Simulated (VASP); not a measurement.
Here is a VASP 6.6.1 calculation.

The input INCAR:

```
SYSTEM = MgO
ALGO = Normal
EDIFF = 1E-6
ENCUT = 600
GGA = CA
GGA_COMPAT = .FALSE.
ISIF = 2
ISMEAR = 0
LASPH = .TRUE.
LCHARG = .TRUE.
LELF = .TRUE.
LREAL = .FALSE.
LVHAR = .TRUE.
LWAVE = .FALSE.
NBANDS = 11
NELM = 120
PREC = Accurate
SIGMA = 0.02
```

File KPOINTS:

```
k-points
0
G
  10 10 10
  0 0 0
```

The input POSCAR:

```
MgO
1.0
    0.0000000000      2.0795793841      2.0795793841
    2.0795793841      0.0000000000      2.0795793841
    2.0795793841      2.0795793841      0.0000000000
Mg O
1 1
Direct
    0.0000000000      0.0000000000      0.0000000000
    0.5000000000      0.5000000000      0.5000000000
```

Potentials or basis: VASP PAW LDA potentials, release 64 (Mg, O).

Command:

```sh
$ cat potpaw_LDA.64/Mg/POTCAR potpaw_LDA.64/O/POTCAR > POTCAR
$ mpirun -np 1 vasp_std > vasp.out
```

Q: Estimate the pressure.

A: -2.0 GPa.

Q: Predict the band gap on the k mesh.

A: 5.04 eV.

The LDA single point behind this (2 atoms in its input) took 6.5 s of wall time on one MPI rank of Intel Xeon 8481C. The host was shared with other jobs.
